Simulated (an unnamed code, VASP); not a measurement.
# GaN in VASP and in the unnamed code

The input POSCAR:

```
GaN
1.0
    0.0000000000      2.1085153689      2.1085153689
    2.1085153689      0.0000000000      2.1085153689
    2.1085153689      2.1085153689      0.0000000000
Ga N
1 1
Direct
    0.5000000000      0.5000000000      0.5000000000
    0.0000000000      0.0000000000      0.0000000000
```

File INCAR.step1:

```
PREC     = Accurate       # precision mode
ENCUT    = 520            # plane-wave cutoff, eV
EDIFF    = 1E-5           # SCF threshold, eV
ISMEAR   = 0              # smearing method
SIGMA    = 0.001          # smearing width, eV
LREAL    = False          # projectors in reciprocal space
LASPH    = True           # aspherical terms in the spheres
NELM     = 60             # most SCF steps
ALGO     = Normal         # electronic algorithm
ISIF     = 2              # what is computed and relaxed
LWAVE    = True           # write WAVECAR
LCHARG   = False          # write CHGCAR
NBANDS   = 16             # bands
GGA      = PE             # functional
```

File INCAR.step2:

```
PREC     = Accurate       # precision mode
ENCUT    = 520            # plane-wave cutoff, eV
EDIFF    = 1E-6           # SCF threshold, eV
ISMEAR   = 0              # smearing method
SIGMA    = 0.001          # smearing width, eV
LREAL    = False          # projectors in reciprocal space
LASPH    = True           # aspherical terms in the spheres
NELM     = 60             # most SCF steps
ALGO     = Normal         # electronic algorithm
ISIF     = 2              # what is computed and relaxed
LWAVE    = False          # write WAVECAR
LCHARG   = False          # write CHGCAR
GGA      = PE             # functional
LHFCALC  = True           # exact exchange
HFSCREEN = 0.2079         # screening, 1/A
PRECFOCK = Normal       
NBANDS   = 16             # bands
ISTART   = 1
```

KPOINTS

```
regular mesh
0
Gamma
  6 6 6
```

Input for the unnamed code:

```yaml
crystal:
  lattice:
    - [0.0, 2.1085153689, 2.1085153689]
    - [2.1085153689, 0.0, 2.1085153689]
    - [2.1085153689, 2.1085153689, 0.0]
  atoms:
    - { symbol: Ga, position: [0.5, 0.5, 0.5] }
    - { symbol: "N", position: [0.0, 0.0, 0.0] }
kpoints:
  mp_grid: { grid: [6, 6, 6] }
hamiltonian:
  xc: hse06
scf:
  occupations: { method: gaussian, width: 0.001 }
  n_extra_bands: 4
output:
  forces: true
  stress: true
  eigenvalues: true
```

Alike in both runs: task single point; functional HSE06; k mesh 6 × 6 × 6; occupations gaussian, width 0.001 eV; no spin polarisation.

|  | VASP | unnamed code |
| --- | --- | --- |
| version | VASP 6.6.1 | unnamed code |
| potentials or method | VASP PAW PBE potentials, release 64 (Ga_d, N) | plane waves |
| plane-wave cutoff (eV) | 520 | 420 |
| valence electrons in the cell | 18 | 18 |

|  | VASP | unnamed code | unnamed code less VASP |
| --- | --- | --- | --- |
| gap on the k mesh at the Fermi level (eV) | 1.89 | 1.90 | +0.009 |
| pressure (GPa) | -0.4 | -1.5 | -1.11 |

The unnamed code's warnings: stress exchange threshold loose, stress scf threshold loose.

The k mesh is coarse, so the values compare programs but aren't converged.

How long it took:

|  | VASP | unnamed code |
| --- | --- | --- |
| wall time | not given | 4.5 s |
| run on | 1 core | 4 threads |
| processor | Intel Xeon Platinum 8488C (Sapphire Rapids) | Arm Neoverse V1 |
| launch command | `mpirun -np 1 vasp_std > vasp.out` | `dft run input.yaml --threads 4 --pin off --max-ram 3686MiB --backend cpu --events-out ev --progress --plain --runs-dir out` |

Each time is that of a single run on a host shared with other jobs, which can slow it. A time includes anything else that the run computed. The unnamed code was a development build. These times show the scale of the cost.
